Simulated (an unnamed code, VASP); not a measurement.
Co in VASP and in the unnamed code

File INCAR:

```
SYSTEM = Co
PREC     = Accurate       ! precision mode
ENCUT    = 520            ! plane-wave cutoff, eV
EDIFF    = 1E-6           ! SCF threshold, eV
ISMEAR   = -1             ! smearing method
SIGMA    = 0.05           ! smearing width, eV
LREAL    = .FALSE.        ! projectors in reciprocal space
LASPH    = .TRUE.         ! aspherical terms in the spheres
NELM     = 150            ! most SCF steps
ALGO     = Normal         ! electronic algorithm
ISIF     = 2              ! what is computed and relaxed
LWAVE    = .FALSE.        ! write WAVECAR
LCHARG   = .FALSE.        ! write CHGCAR
ISPIN    = 2              ! spin polarisation
MAGMOM   = 1.558 1.558    ! initial moments
LORBIT   = 11             ! projections on sites
LMAXMIX  = 4              ! l up to which the mixer works
NBANDS   = 20             ! bands
```

Contents of KPOINTS:

```
regular mesh
0
G
  15 15 8
  0 0 0
```

Contents of POSCAR:

```
Co
1.0
    2.4273810165      0.0000000000      0.0000000000
   -1.2136905082      2.1021736250      0.0000000000
    0.0000000000      0.0000000000      3.9230481332
Co
2
Direct
    0.3333333333      0.6666666667      0.2500000000
    0.6666666667      0.3333333333      0.7500000000
```

Input for the unnamed code:

```yaml
crystal:
  lattice:
    - [2.4273810165, 0.0, 0.0]
    - [-1.2136905082, 2.102173625, 0.0]
    - [0.0, 0.0, 3.9230481332]
  atoms:
    - { symbol: Co, position: [0.3333333333, 0.6666666667, 0.25], spin: 1.558 }
    - { symbol: Co, position: [0.6666666667, 0.3333333333, 0.75], spin: 1.558 }
hamiltonian:
  xc: lda
  pseudopotentials:
    kind: paw
    paw:
      Co: "pseudopotentials/Co.paw"
basis:
  ecutwfc: 500
  fft_grid_basis: typed
kpoints:
  mp_grid: { grid: [15, 15, 8], shift: [0, 0, 0] }
magnetization:
  spin_polarized: true
scf:
  occupations: { method: fermi_dirac, width: 0.05 }
  lower_state_search: "off"
output:
  stress: true
```

Alike in both runs: task single point; functional LDA; k mesh 15 × 15 × 8; occupations fermi-dirac, width 0.05 eV; collinear spin.

|  | VASP | unnamed code |
| --- | --- | --- |
| version | VASP 6.6.1 | unnamed code |
| potentials or method | VASP PAW LDA potentials, release 64 (Co), cutoff 520 eV | plane waves (500 eV) with PAW, scalar-relativistic |
| valence electrons in the cell | 18 | 34 |

The unnamed code gave:

```
pressure (GPa)                                                : 0.2
traceless stress, the component that is largest in VASP (GPa) : -0.62
net moment per atom (μB)                                      : 1.52
size of the moment on the site where the two differ most (μB) : 1.56
```

Estimate VASP's values.

pressure (GPa): -1.1; traceless stress, the component that is largest in VASP (GPa): -0.65; net moment per atom (μB): 1.49; size of the moment on the site where the two differ most (μB): 1.48.

LDA's correlation is that of Perdew and Zunger in VASP and of Perdew and Wang (1992) in the unnamed code. Site moments also hang on the region over which each program counts them. VASP's potentials hold 18 valence electrons a cell and the unnamed code's 34, so a difference there can come from the potentials and not from the codes.

How long it took:

|  | VASP | unnamed code |
| --- | --- | --- |
| wall time | not given | 6.6 s |
| run on | 1 core | 2 threads |
| processor | Intel Xeon 6975P-C (Granite Rapids) | Arm Neoverse V1 |
| launch command | `mpirun -np 1 vasp_std > vasp.out` | `dft run input.yaml --threads 2 --pin off --max-ram 5120MiB --backend cpu --events-out ev --progress --plain --runs-dir out` |

Each time is that of a single run on a shared host, so it is rough. A time includes anything else that the run computed. The unnamed code was a development build.
